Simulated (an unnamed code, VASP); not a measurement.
**GaN in VASP and in the unnamed code**

```
Ga N
1.0
     3.18000    0.00000    0.00000
    -1.59000    2.75396    0.00000
     0.00000    0.00000    5.16600
Ga N
2 2
Direct
  0.66667 0.33333 0.50000
  0.33333 0.66667 0.00000
  0.66667 0.33333 0.87500
  0.33333 0.66667 0.37500
```

Alike in both runs: functional PBEsol-based global hybrid with a share of 0.25 of exact exchange; k mesh 6 × 6 × 3; occupations fermi-dirac, width 0.05 eV; no spin polarisation.

|  | VASP | unnamed code |
| --- | --- | --- |
| version | VASP 6.6.1 | unnamed code |
| potentials or method | VASP PAW PBE potentials, release 64 (Ga_d, N) | unnamed-code PAW |
| plane-wave cutoff (eV) | 520 | 420 |
| valence electrons in the cell | 36 | 36 |
| task | single point | band structure |

|  | VASP | unnamed code | unnamed code less VASP |
| --- | --- | --- | --- |
| gap on the k mesh at the Fermi level (eV) | 3.93 | 3.88 | -0.053 |
| least direct gap on the mesh (eV) | 3.93 | 3.88 | -0.053 |
| pressure (GPa) | -3.7 | -3.6 | +0.11 |
| traceless stress, the component that is largest in VASP (GPa) | 1.15 | 1.12 | -0.034 |
| rms of the force components (eV/Å) | 0.087 | 0.088 | +0.0012 |

VASP's potentials were made for PBE, not for PBEsol-based global hybrid. Atom by atom the forces differ by 0.001 eV/Å (rms over components).

Time and hardware:

- unnamed code: 197 s of wall time on 2 threads of an Arm Neoverse V2, started by `dft run input.yaml --threads 2 --pin off --max-ram 5632MiB --backend cpu --events-out ev --progress --plain --runs-dir out`.

Each time is that of a single run on a shared host, so it is rough. A run may also have computed things that aren't shown. The unnamed code was a development build.
